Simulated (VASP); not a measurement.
# As (R-3m) in VASP: further runs, part 2 of 2

VASP 6.6.1. Earlier steps stand in the parts before.

## 5. Relaxation of cell and atoms, RPBE+D3(BJ)

The input, INCAR:

```
PREC     = Accurate       # precision mode
ENCUT    = 600            # plane-wave cutoff, eV
EDIFF    = 1E-6           # SCF threshold, eV
ISMEAR   = -1             # smearing method
SIGMA    = 0.05           # smearing width, eV
LREAL    = False          # projectors in reciprocal space
LASPH    = True           # aspherical terms in the spheres
NELM     = 100            # most SCF steps
ALGO     = Normal         # electronic algorithm
ISIF     = 3              # what is computed and relaxed
LWAVE    = False          # write WAVECAR
LCHARG   = False          # write CHGCAR
GGA      = RP             # functional
IVDW     = 12             # dispersion correction
IBRION   = 2              # ionic algorithm
NSW      = 60             # ionic steps
EDIFFG   = -0.01          # ionic threshold
```

The input, KPOINTS:

```
Automatic mesh
0
Gamma
  9 9 9
```

The input, POSCAR:

```
As
1.0
    1.8807968987      1.0858785957      3.5140619945
   -1.8807968987      1.0858785957      3.5140619945
    0.0000000000     -2.1717571915      3.5140619945
As
2
Direct
    0.2260000000      0.2260000000      0.2260000000
    0.7740000000      0.7740000000      0.7740000000
```

Potentials or basis: VASP PAW PBE potentials, release 64 (As).

Launch:

```bash
$ cat potpaw_PBE.64/As/POTCAR > POTCAR
$ mpirun -np 1 vasp_std > vasp.out
```

OUTCAR:

```text
PREC = Accurate
   ENCUT = 600
   EDIFF = 1E-6
   ISMEAR = -1
   LREAL = False
   LASPH = True
   NELM = 100
   ISIF = 3
   GGA = RP
   IVDW = 12
   IBRION = 2
   NSW = 60
   EDIFFG = -0.01
 IVDW          = 12

 ion  position               nearest neighbor table
   1  0.226  0.226  0.226-   2 2.51   2 2.51   2 2.51
   2  0.774  0.774  0.774-   1 2.51   1 2.51   1 2.51

  LATTYP: Found a trigonal (rhomboedric) cell.
 ALAT       =     4.1310000000
 COS(alpha) =     0.5854247172

  Lattice vectors:

 A1 = (   1.8807968987,   1.0858785957,   3.5140619945)
 A2 = (  -1.8807968987,   1.0858785957,   3.5140619945)
 A3 = (   0.0000000000,  -2.1717571915,   3.5140619945)

Analysis of symmetry for initial positions (statically):
=====================================================================
 Subroutine PRICEL returns:
 Original cell was already a primitive cell.

 Routine SETGRP: Setting up the symmetry group for a
 trigonal (rhombohedral) supercell.

 Subroutine GETGRP returns: Found 12 space group operations
 (whereof 12 operations were pure point group operations)
 out of a pool of 12 trial point group operations.

The static configuration has the point symmetry D_3d.

Analysis of symmetry for dynamics (positions and initial velocities):
=====================================================================
 Subroutine PRICEL returns:
 Original cell was already a primitive cell.

 Routine SETGRP: Setting up the symmetry group for a
 trigonal (rhombohedral) supercell.

 Subroutine GETGRP returns: Found 12 space group operations
 (whereof 12 operations were pure point group operations)
 out of a pool of 12 trial point group operations.

The dynamic configuration has the point symmetry D_3d.

 Subroutine INISYM returns: Found 12 space group operations
 (whereof 12 operations are pure point group operations),
 and found     1 'primitive' translations

----------------------------------------------------------------------------------------

                                     Primitive cell

[... 111 lines left out ...]
  volume/ion in A,a.u.               =      21.53       145.29
  Fermi-wavevector in a.u.,A,eV,Ry     =   1.006268  1.901570 13.776916  1.012575
  Thomas-Fermi vector in A             =   2.138999
   LORBIT       =      0    0 simple, 1 ext, 2 COOP (PROOUT), +10 PAW based schemes
   GGA     = RP    functional components
   LHFCALC =     F    Hartree Fock is set to
   AEXX    =    0.0000 exact exchange contribution
   IVDW    =    12    specifies the selected vdW correction
   LEPSILON=     F    determine dielectric tensor
   LRPA    =     F    only Hartree local field effects (RPA)
 conjugate gradient relaxation of ions
 non-spin polarized calculation
  energy-cutoff  :      600.00
  volume of cell :       43.06
 maximum number of plane-waves:      1461
 NGX is ok and might be reduce to    36
   NGX = 17   NGY = 17   NGZ = 17

--------------------------------------- Ionic step        1  -------------------------------------------

 number of electron      10.0000000 magnetization

 Free energy of the ion-electron system (eV)
  ---------------------------------------------------
  ext. energy  EPLUGINS =         0.00000000
  ---------------------------------------------------
  free energy    TOTEN  =        -8.56781840 eV

  energy without entropy =       -8.56633327  energy(sigma->0) =       -8.56707583

 E-fermi :   5.6052     XC(G=0):  -9.8862

 val. band max:        5.5460750096   @ k =   0.3333   0.2222   0.2222
 cond. band min:       5.6269437102   @ k =   0.4444   0.3333   0.3333
 fundamental gap:      0.0808687006
 Fermi energy:         5.6051955224

 k-point     1 :       0.0000    0.0000    0.0000
  band No.  band energies     occupation
      1      -9.4905      2.00000
      2      -0.1708      2.00000
      3       3.0882      2.00000
      4       3.5100      2.00000
      5       3.5100      2.00000
      6       7.1563      0.00000
      7       8.4679      0.00000
      8       8.4679      0.00000
      9      12.4464      0.00000
[... 389 lines left out ...]
  FREE ENERGIE OF THE ION-ELECTRON SYSTEM (eV)
  ---------------------------------------------------
  free  energy   TOTEN  =       -12.2398222691 eV

  energy  without entropy=      -12.2364539681  energy(sigma->0) =      -12.23813812

[... ionic steps 4 to 16 ...]

--------------------------------------- Ionic step       17  -------------------------------------------

 number of electron      10.0000000 magnetization

------------------------ aborting loop because EDIFF is reached ----------------------------------------
[... 75 lines left out ...]
--------------------------------------- Ionic step       19  -------------------------------------------

 number of electron      10.0000000 magnetization

 Free energy of the ion-electron system (eV)
  ---------------------------------------------------
  ext. energy  EPLUGINS =         0.00000000
  ---------------------------------------------------
  free energy    TOTEN  =        -7.77813593 eV

  energy without entropy =       -7.77256296  energy(sigma->0) =       -7.77534944

 E-fermi :   8.2516     XC(G=0): -11.1514

 val. band max:        8.2208591423   @ k =   0.2222   0.2222   0.1111
 cond. band min:       8.2651218656   @ k =   0.3333  -0.0000  -0.0000
 fundamental gap:      0.0442627233
 Fermi energy:         8.2516466542

 k-point     1 :       0.0000    0.0000    0.0000
  band No.  band energies     occupation
      1      -8.5347      2.00000
      2       4.7182      2.00000
      3       5.8526      2.00000
      4       6.0306      2.00000
      5       6.0306      2.00000
      6      12.6428      0.00000
      7      12.8736      0.00000
      8      12.8736      0.00000
      9      13.9131      0.00000
[... 309 lines left out ...]
  FREE ENERGIE OF THE ION-ELECTRON SYSTEM (eV)
  ---------------------------------------------------
  free  energy   TOTEN  =       -12.5058665329 eV

  energy  without entropy=      -12.5002935714  energy(sigma->0) =      -12.50308005

 reached required accuracy - stopping structural energy minimisation
```

CONTCAR:

```text
As
   1.00000000000000
     1.7981275981972202    1.0381494528111854    2.9772775227999806
    -1.7981275981972202    1.0381494528111854    2.9772775227999806
     0.0000000000000001   -2.0762989057020720    2.9772775227953550
  As
     2
Direct
     0.2449024810415074    0.2449024810415074    0.2449024810415158
     0.7550975189584925    0.7550975189584925    0.7550975189584841

  0.00000000E+00  0.00000000E+00  0.00000000E+00
  0.00000000E+00  0.00000000E+00  0.00000000E+00
```

Wall time 4.6 min (1 thread of Intel Xeon Platinum 8488C (Sapphire Rapids), shared host); peak memory 0.24 GiB.

What came out:

- Free energy: -12.5059 eV
- Relaxed volume: 16.67 Å³/atom
- Relaxed cell: a = 3.630 Å, b = 3.630 Å, c = 3.630 Å, α = 59.39°, β = 59.39°, γ = 59.39°
- Space group after relaxing (to 0.05 Å): R-3m (No. 166)
- Energy gained by relaxing: 296.0 meV/atom
- Ionic steps: 19
- Pressure after relaxing: 0.0 GPa
- Band gap on the k mesh: zero (band 5 reaches 8.46 eV, above the bottom of band 6 at 7.77 eV)
- Dispersion energy per atom: -2.364 eV

Forces in eV/Å, atoms in the order of the input:
```
As   0.000  0.000  0.003
As   0.000  0.000 -0.003
```

The path:
| step | energy change (eV) | largest force (eV/Å) | pressure (GPa) | volume (Å³) |
| --- | --- | --- | --- | --- |
| 1 | 0.0000 | 0.7532 | -10.73 | 43.06 |
| 2 | -0.3220 | 2.1935 | 5.22 | 34.69 |
| 3 | -0.3260 | 2.0430 | 3.26 | 35.33 |
| 4 | -0.5318 | 0.6422 | 5.40 | 32.65 |
| 5 | -0.5371 | 0.4890 | 6.46 | 32.11 |
| 6 | -0.5538 | 0.1027 | -4.46 | 34.82 |
| 7 | -0.5707 | 0.1133 | -0.28 | 33.65 |
| 8 | -0.5747 | 0.0813 | -0.18 | 33.58 |
| 9 | -0.5844 | 0.0015 | 0.19 | 33.37 |
| 10 | -0.5888 | 0.0223 | 1.18 | 32.91 |
| 11 | -0.5910 | 0.0320 | 0.79 | 33.09 |
| 12 | -0.5892 | 0.0556 | -1.50 | 33.72 |
| 13 | -0.5916 | 0.0425 | -0.01 | 33.31 |
| 14 | -0.5916 | 0.0426 | -0.03 | 33.31 |
| 15 | -0.5918 | 0.0255 | 0.03 | 33.31 |
| 16 | -0.5919 | 0.0074 | 0.11 | 33.31 |
| 17 | -0.5920 | 0.0049 | -0.19 | 33.41 |
| 18 | -0.5920 | 0.0057 | -0.09 | 33.37 |
| 19 | -0.5920 | 0.0025 | 0.03 | 33.35 |

Final structure:
```cif
data_structure
_symmetry_space_group_name_H-M 'P 1'
_symmetry_Int_Tables_number 1
_cell_length_a 3.6298
_cell_length_b 3.6298
_cell_length_c 3.6298
_cell_angle_alpha 59.390
_cell_angle_beta 59.390
_cell_angle_gamma 59.390
_cell_volume 33.35
loop_
_atom_site_label
_atom_site_type_symbol
_atom_site_fract_x
_atom_site_fract_y
_atom_site_fract_z
_atom_site_occupancy
As1 As 0.24490 0.24490 0.24490 1
As2 As 0.75510 0.75510 0.75510 1
```

Caveat: the volume moved by over 15 % at a fixed basis, so the end points are rough; the PAW data sets were made with another functional, which shifts forces and pressure a little; the volume moved by -23 % from the deposited cell, more than functionals usually miss; pairwise dispersion overbinds metals, which lowers pressure and volume.

## 6. Relaxation of cell and atoms, RPBE+D4

The input, INCAR:

```
SYSTEM = As
PREC = Accurate
ENCUT = 600
EDIFF = 1E-7
ISMEAR = -1
SIGMA = 0.05
LREAL = .FALSE.
LASPH = .TRUE.
NELM = 80
ALGO = Normal
ISIF = 3
LWAVE = .FALSE.
LCHARG = .FALSE.
GGA = RP
IVDW = 13
IBRION = 2
NSW = 60
EDIFFG = -0.01
```

The input, KPOINTS:

```
Automatic mesh
0
G
  9 9 9
  0 0 0
```

POSCAR is that of step 5.

Potentials or basis: VASP PAW PBE potentials, release 64 (As).

Launch:

```bash
$ cat potpaw_PBE.64/As/POTCAR > POTCAR
$ mpirun -np 1 vasp_std > vasp.out
```

It took 3.7 min on 1 thread of Intel Xeon Platinum 8488C (Sapphire Rapids), shared host; peak memory 0.22 GiB.

The run converged. Its results:

| Item | Value |
| --- | --- |
| Free energy | -10.4244 eV |
| Relaxed volume | 20.02 Å³/atom |
| Relaxed cell | a = 3.923 Å, b = 3.923 Å, c = 3.923 Å, α = 57.28°, β = 57.28°, γ = 57.28° |
| Space group after relaxing (to 0.05 Å) | R-3m (No. 166) |
| Energy gained by relaxing | 30.9 meV/atom |
| Ionic steps | 11 |
| Pressure after relaxing | 0.0 GPa |
| Largest force after relaxing | 0.004 eV/Å |
| Dispersion energy per atom | -0.971 eV |

Forces in eV/Å, atoms in the order of the input:
```
As   0.000  0.000 -0.004
As   0.000  0.000  0.004
```

Stress tensor (GPa, compression positive):
```
-0.07  0.00  0.00
 0.00 -0.07  0.00
 0.00  0.00  0.03
```

Step by step:
```
step  energy change (eV)  largest force (eV/Å)  pressure (GPa)  volume (Å³)
   1              0.0000                0.5698           -1.36        43.06
   2             -0.0313                0.2481           -0.83        41.93
   3             -0.0443                0.0639           -0.02        40.47
   4             -0.0559                0.0471            0.28        40.07
   5             -0.0607                0.0225            0.62        39.70
   6             -0.0608                0.0160            0.71        39.61
   7             -0.0602                0.0978           -0.94        40.35
   8             -0.0616                0.0525           -0.01        39.93
   9             -0.0618                0.0056            0.04        39.97
  10             -0.0618                0.0016            0.05        39.97
  11             -0.0619                0.0037           -0.04        40.03
```

Final structure:
```xyz
2
Lattice="1.8806 1.0857 3.2676 -1.8806 1.0857 3.2676 0.0000 -2.1715 3.2676" Properties=species:S:1:pos:R:3 pbc="T T T"
As    0.0000    0.0000    2.2819
As    0.0000    0.0000    7.5209
```

Levels at points of the mesh, in eV from the Fermi level:
| k point | band 1 | band 2 | band 3 | band 4 | band 5 | band 6 | band 7 | band 8 | band 9 |
| --- | --- | --- | --- | --- | --- | --- | --- | --- | --- |
| (0.00, 0.00, 0.00) | -15.47 | -5.29 | -2.45 | -2.23 | -2.23 | 2.40 | 3.29 | 3.29 | 6.21 |

Caveat: the PAW data sets were made with another functional, which shifts forces and pressure a little; pairwise dispersion overbinds metals, which lowers pressure and volume.

## 7. The runs side by side

| level | gap on the mesh (eV) | pressure (GPa) | relaxed volume (Å³/atom) |
| --- | --- | --- | --- |
| PBE+D4 | 0.10 | 0.0 | 20.94 |
| PBEsol+D3(BJ) | none | 0.0 | 19.87 |
| PBEsol+D4 | 0.04 | 0.0 | 20.21 |
| RPBE+D3(BJ) | none | 0.0 | 16.67 |
| RPBE+D4 | - | 0.0 | 20.02 |

Alike in all rows: task relaxation of cell and atoms; potentials or basis VASP PAW PBE potentials, release 64 (As); no spin polarisation; cell relaxed; k mesh 9 × 9 × 9; cutoff (eV) 600; smearing fermi-dirac 0.05 eV.

Caveats: the PAW data sets were made with another functional, which shifts forces and pressure a little (some runs); pairwise dispersion overbinds metals, which lowers pressure and volume (some runs); the volume moved by over 15 % at a fixed basis, so the end points are rough (some runs); the volume moved by -23 % from the deposited cell, more than functionals usually miss (some runs).

Total energies depend on the potentials used, so only differences within one code and one set of settings carry meaning.
